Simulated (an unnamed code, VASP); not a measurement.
# One calculation of N, two programs

File POSCAR:

```
N
1.0
   12.0000000000      0.0000000000      0.0000000000
    0.0000000000     12.5000000000      0.0000000000
    0.0000000000      0.0000000000     13.0000000000
N
2
Direct
    0.4500000000      0.4700000000      0.4576095554
    0.4500000000      0.4700000000      0.5423904446
```

INCAR.step1

```
ALGO     = Normal         # electronic algorithm
EDIFF    = 1E-5           # SCF threshold, eV
ENCUT    = 520            # plane-wave cutoff, eV
GGA      = PE             # functional
ISMEAR   = 0              # smearing method
LASPH    = T              # aspherical terms in the spheres
LCHARG   = F              # write CHGCAR
LREAL    = F              # projectors in reciprocal space
LWAVE    = T              # write WAVECAR
NBANDS   = 12             # bands
NELM     = 80             # most SCF steps
PREC     = Accurate       # precision mode
SIGMA    = 0.01           # smearing width, eV
```

The input INCAR.step2:

```
AEXX     = 0.1            # exact-exchange fraction
ALGO     = Normal         # electronic algorithm
EDIFF    = 1E-7           # SCF threshold, eV
EDIFFG   = -0.01          # ionic threshold
ENCUT    = 520            # plane-wave cutoff, eV
IBRION   = 2              # ionic algorithm
ISIF     = 2              # what is computed and relaxed
ISMEAR   = 0              # smearing method
ISTART   = 1            
LASPH    = T              # aspherical terms in the spheres
LCHARG   = F              # write CHGCAR
LHFCALC  = T              # exact exchange
LMIXTAU  = T            
LREAL    = F              # projectors in reciprocal space
LWAVE    = F              # write WAVECAR
METAGGA  = R2SCAN         # meta-GGA
NELM     = 80             # most SCF steps
NSW      = 80             # ionic steps
PREC     = Accurate       # precision mode
PRECFOCK = Normal       
SIGMA    = 0.01           # smearing width, eV
```

Contents of KPOINTS:

```
k-points
0
Gamma
  1 1 1
```

Input for the unnamed code:

```yaml
crystal:
  lattice:
    - [12.0, 0.0, 0.0]
    - [0.0, 12.5, 0.0]
    - [0.0, 0.0, 13.0]
  atoms:
    - { symbol: "N", position: [0.45, 0.47, 0.4576095554] }
    - { symbol: "N", position: [0.45, 0.47, 0.5423904446] }
basis:
  ecutwfc: 500
  xc_grid: 2
hamiltonian:
  xc: r2scanh
  pseudopotentials: { kind: paw, paw: { folder: soft_1 } }
kpoints:
  mp_grid: { grid: [1, 1, 1] }
scf:
  occupations: { method: fixed }
  max_iter: 150
output:
  forces: true
relax:
  f_tol: 0.01
  max_steps: 60
checkpoint:
  write: "../r2scanh.run"
  compress: false
  write_wavefunctions: false
  write_every: 100000
```

Alike in both runs: task relaxation of the atoms; functional r2SCANh; k mesh 1 × 1 × 1; no spin polarisation.

|  | VASP | unnamed code |
| --- | --- | --- |
| version | VASP 6.6.1 | unnamed code |
| potentials or method | VASP PAW PBE potentials, release 64 (N) | plane-wave PAW DFT |
| plane-wave cutoff (eV) | 520 | 500 |
| occupations | gaussian, width 0.01 eV | fixed |
| valence electrons in the cell | 10 | 10 |

|  | VASP | unnamed code | unnamed code less VASP |
| --- | --- | --- | --- |
| gap on the k mesh at the Fermi level, each at its own relaxed structure (eV) | 10.16 | 10.39 | +0.226 |

VASP's potentials were made for PBE, not for r2SCANh.

Noted on VASP's run: the standard files for N, O and F lose accuracy on very short bonds.

Cost of the runs:

- unnamed code: 14 s of wall time on 1 NVIDIA H100 GPU, with 2 threads of an AMD EPYC 7R13 (Zen 3).

Each run was timed once on a host shared with other jobs, which can slow it. The unnamed code's time covers its whole relaxation, of 5 steps. The unnamed code was a development build.
